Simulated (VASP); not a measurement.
# TiCo (Pm-3m) in VASP: settings compared, part 2 of 2

VASP 6.6.1.

## 4. Elastic constants, PBEsol, collinear spin, ferromagnetic start

The input, INCAR:

```
PREC = Accurate ; ENCUT = 600
EDIFF = 1E-8 ; ISMEAR = -1
SIGMA = 0.05 ; LREAL = F
LASPH = T ; NELM = 150
ALGO = Fast ; ISIF = 3
LWAVE = F ; LCHARG = F
ISPIN = 2 ; MAGMOM = 2 1
LORBIT = 11 ; LMAXMIX = 4
GGA = PS ; NBANDS = 22
IBRION = 6 ; NFREE = 2
POTIM = 0.015 ; NSW = 1
```

The input, KPOINTS:

```
regular mesh
0
Gamma
  7 7 7
```

The input, POSCAR:

```
TiCo
1.0
    2.9861109900      0.0000000000      0.0000000000
    0.0000000000      2.9861109900      0.0000000000
    0.0000000000      0.0000000000      2.9861109900
Co Ti
1 1
Direct
    0.5000000000      0.5000000000      0.5000000000
    0.0000000000      0.0000000000      0.0000000000
```

Potentials or basis: VASP PAW PBE potentials, release 64 (Co, Ti_sv).

Started as:

```console
> cat potpaw_PBE.64/Co/POTCAR potpaw_PBE.64/Ti_sv/POTCAR > POTCAR
> mpirun -np 1 vasp_std > vasp.out
```

OUTCAR:

```text
PREC = Accurate
   ENCUT = 600
   EDIFF = 1E-8
   ISMEAR = -1
   LREAL = F
   LASPH = T
   NELM = 150
   ISIF = 3
   ISPIN = 2
   LORBIT = 11
   GGA = PS
   IBRION = 6
   NFREE = 2
   POTIM = 0.015
   NSW = 1

 ion  position               nearest neighbor table
   1  0.500  0.500  0.500-   2 2.59   2 2.59   2 2.59   2 2.59   2 2.59   2 2.59   2 2.59   2 2.59

   2  0.000  0.000  0.000-   1 2.59   1 2.59   1 2.59   1 2.59   1 2.59   1 2.59   1 2.59   1 2.59

  LATTYP: Found a simple cubic cell.
 ALAT       =     2.9861109900

  Lattice vectors:

 A1 = (   2.9861109900,   0.0000000000,   0.0000000000)
 A2 = (   0.0000000000,   2.9861109900,   0.0000000000)
 A3 = (   0.0000000000,   0.0000000000,   2.9861109900)

Analysis of symmetry for initial positions (statically):
=====================================================================
 Subroutine PRICEL returns:
 Original cell was already a primitive cell.

 Routine SETGRP: Setting up the symmetry group for a
 simple cubic supercell.

 Subroutine GETGRP returns: Found 48 space group operations
 (whereof 48 operations were pure point group operations)
 out of a pool of 48 trial point group operations.

The static configuration has the point symmetry O_h .

Analysis of symmetry for dynamics (positions and initial velocities):
=====================================================================
 Subroutine PRICEL returns:
[... 1612 lines left out ...]
  --------------------------------------------------------------------------------
  x     0.00000     0.00000     0.00000     0.00000     0.00000    -0.00000
  y     0.00000     0.00000     0.00000     0.00000     0.00000     0.00000
  z     0.00000     0.00000     0.00000     0.00000     0.00000     0.00000

 INTERNAL STRAIN TENSORS FROM DISPLACED ATOMS
 ============================================

 INTERNAL STRAIN TENSOR FOR ION    1 for displacements in x,y,z  (eV/Angst):
          X           Y           Z          XY          YZ          ZX
  --------------------------------------------------------------------------------
  x     0.00000     0.00000     0.00000     0.00000     0.00000     0.00000
  y     0.00000     0.00000     0.00000     0.00000     0.00000     0.00000
  z     0.00000     0.00000     0.00000     0.00000     0.00000     0.00000

 INTERNAL STRAIN TENSOR FOR ION    2 for displacements in x,y,z  (eV/Angst):
          X           Y           Z          XY          YZ          ZX
  --------------------------------------------------------------------------------
  x     0.00000     0.00000     0.00000     0.00000     0.00000     0.00000
  y     0.00000     0.00000     0.00000     0.00000     0.00000     0.00000
  z     0.00000     0.00000     0.00000     0.00000     0.00000     0.00000

 Eigenvectors and eigenvalues of the dynamical matrix
 ----------------------------------------------------

   1 f  =    6.504823 THz    40.871011 2PiTHz  216.977552 cm-1    26.901776 meV
             X         Y         Z           dx          dy          dz
      1.493055  1.493055  1.493055     0.670642    0.000000   -0.000000
      0.000000  0.000000  0.000000    -0.741781    0.000000    0.000000
[... 21 lines left out ...]
   6 f/i=    0.009814 THz     0.061663 2PiTHz    0.327358 cm-1     0.040587 meV
             X         Y         Z           dx          dy          dz
      1.493055  1.493055  1.493055    -0.000000   -0.000000   -0.741781
      0.000000  0.000000  0.000000     0.000000    0.000000   -0.670642

--------------------------------------------------------------------------------------------------------

 ELASTIC MODULI CONTR FROM IONIC RELAXATION (kBar)
 Direction    XX          YY          ZZ          XY          YZ          ZX
 --------------------------------------------------------------------------------
 XX           0.0000      0.0000      0.0000      0.0000      0.0000      0.0000
 YY           0.0000      0.0000      0.0000      0.0000      0.0000      0.0000
 ZZ           0.0000      0.0000      0.0000      0.0000      0.0000      0.0000
 XY           0.0000      0.0000      0.0000      0.0000      0.0000      0.0000
 YZ           0.0000      0.0000      0.0000      0.0000      0.0000      0.0000
 ZX           0.0000      0.0000      0.0000      0.0000      0.0000      0.0000
 --------------------------------------------------------------------------------

 TOTAL ELASTIC MODULI (kBar)
 Direction    XX          YY          ZZ          XY          YZ          ZX
 --------------------------------------------------------------------------------
 XX        2725.8236   1024.5226   1024.5226      0.0000     -0.0000      0.0000
 YY        1024.5226   2725.8236   1024.5226     -0.0000      0.0000     -0.0000
 ZZ        1024.5226   1024.5226   2725.8236     -0.0000     -0.0000     -0.0000
 XY           0.0000     -0.0000     -0.0000    551.4223      0.0000      0.0000
 YZ          -0.0000      0.0000     -0.0000      0.0000    551.4223      0.0000
 ZX           0.0000     -0.0000     -0.0000      0.0000      0.0000    551.4223
 --------------------------------------------------------------------------------

 total charge

# of ion       s       p       d       tot
------------------------------------------
    1        0.526   0.457   7.306   8.289
    2        2.248   6.182   1.856  10.286
--------------------------------------------------
tot          2.775   6.638   9.163  18.576

 magnetization (x)

# of ion       s       p       d       tot
------------------------------------------
    1        0.027  -0.001   0.852   0.878
    2       -0.002  -0.011  -0.023  -0.036
--------------------------------------------------
tot          0.024  -0.012   0.829   0.842
```

OSZICAR:

```text
N       E                     dE             d eps       ncg     rms          rms(c)
DAV:   1     0.177036290443E+03    0.17704E+03   -0.10863E+04  1792   0.138E+03
DAV:   2    -0.736202928805E+01   -0.18440E+03   -0.17493E+03  1796   0.321E+02
DAV:   3    -0.188180890597E+02   -0.11456E+02   -0.11232E+02  2226   0.832E+01
[... 306 lines left out ...]
RMM:   9    -0.168870753183E+02   -0.19753E-06   -0.15187E-06  4694   0.763E-03    0.977E-04
RMM:  10    -0.168870753870E+02   -0.68665E-07   -0.52702E-07  4376   0.413E-03    0.251E-04
RMM:  11    -0.168870754150E+02   -0.27999E-07   -0.19143E-07  3905   0.231E-03    0.137E-04
RMM:  12    -0.168870754258E+02   -0.10837E-07   -0.77002E-08  3342   0.136E-03    0.491E-05
RMM:  13    -0.168870754307E+02   -0.49026E-08   -0.35614E-08  2930   0.854E-04
  17 F= -.16887075E+02 E0= -.16881112E+02  d E =-.119261E-01  mag=     0.8027
```

It took 23 min on 1 thread of Oxide Virtual Turin-like, shared host; peak memory 0.28 GiB.

What came out:

| Property | Result |
| --- | --- |
| Net moment | 0.80 μB per cell |
| Site moments | Co +0.88; Ti -0.04 μB |
| Valence electrons inside the program's atomic spheres | Co 8.29; Ti 10.29 |
| Elastic constants C11, C12, C44 | 265, 94, 55 GPa |
| Voigt bulk modulus | 151 GPa |
| Highest phonon frequency at Γ | 217 cm⁻¹ |

Phonon frequencies in cm⁻¹ (negative: imaginary):
| q point | frequencies |
| --- | --- |
| (0.000, 0.000, 0.000) | 0 0 0 217 217 217 |

Elastic tensor in Voigt notation (GPa, in the Cartesian axes of the cell as first typed):
```
265  94  94   0   0   0
 94 265  94   0   0   0
 94  94 265   0   0   0
  0   0   0  55   0   0
  0   0   0   0  55   0
  0   0   0   0   0  55
```

Clamped-ion elastic tensor (GPa):
```
265  94  94   0   0   0
 94 265  94   0   0   0
 94  94 265   0   0   0
  0   0   0  55   0   0
  0   0   0   0  55   0
  0   0   0   0   0  55
```

Note on the elastic constants: the cell is under a tension of 8.0 GPa (a pressure of −8.0 GPa), the mean of the first three numbers on the first "in kB" line of OUTCAR. By convention, VASP's IBRION = 6 tables give the curvature of the energy in logarithmic strain, while the moduli and stability follow from the slopes of stress against strain. In a stressed cell the two differ by the pressure in the nine constants of the upper-left block (C11, C12, …, C33). So 8.0 GPa was taken from those nine, and the others, such as C44, are unchanged. That makes C11 265 GPa in place of 273, and the Voigt bulk modulus 151 GPa in place of 159. The table in the OUTCAR excerpt is as VASP printed it.

Caveat: the cell is under stress, which shifts elastic constants; the PAW data sets were made with another functional, which shifts forces and pressure a little.

## 5. Overview

```tsv
task	level	potentials or basis	k mesh	cutoff (eV)	k mesh for the DOS	occupations for the DOS	ions in elastic constants	moment (μB)
single point	BLYP	VASP PAW PBE potentials, release 64 (Co_sv, Ti_sv)	5 × 5 × 5	510	8 × 8 × 8	tetrahedron	-	0.90
single point	RPBE	VASP PAW PBE potentials, release 64 (Co_sv, Ti_sv)	5 × 5 × 5	510	8 × 8 × 8	tetrahedron	-	0.90
elastic constants	PBEsol	VASP PAW PBE potentials, release 64 (Co, Ti_sv)	7 × 7 × 7	600	-	-	relaxed	0.80
```

Alike in all rows: spin collinear, ferromagnetic start; cell as given; smearing fermi-dirac 0.05 eV.

Caveats: some runs use coarse meshes; the PAW data sets were made with another functional, which shifts forces and pressure a little; the cell is under stress, which shifts elastic constants (at least some runs).

Total energies depend on the potentials used, so only differences within one code and one set of settings carry meaning.
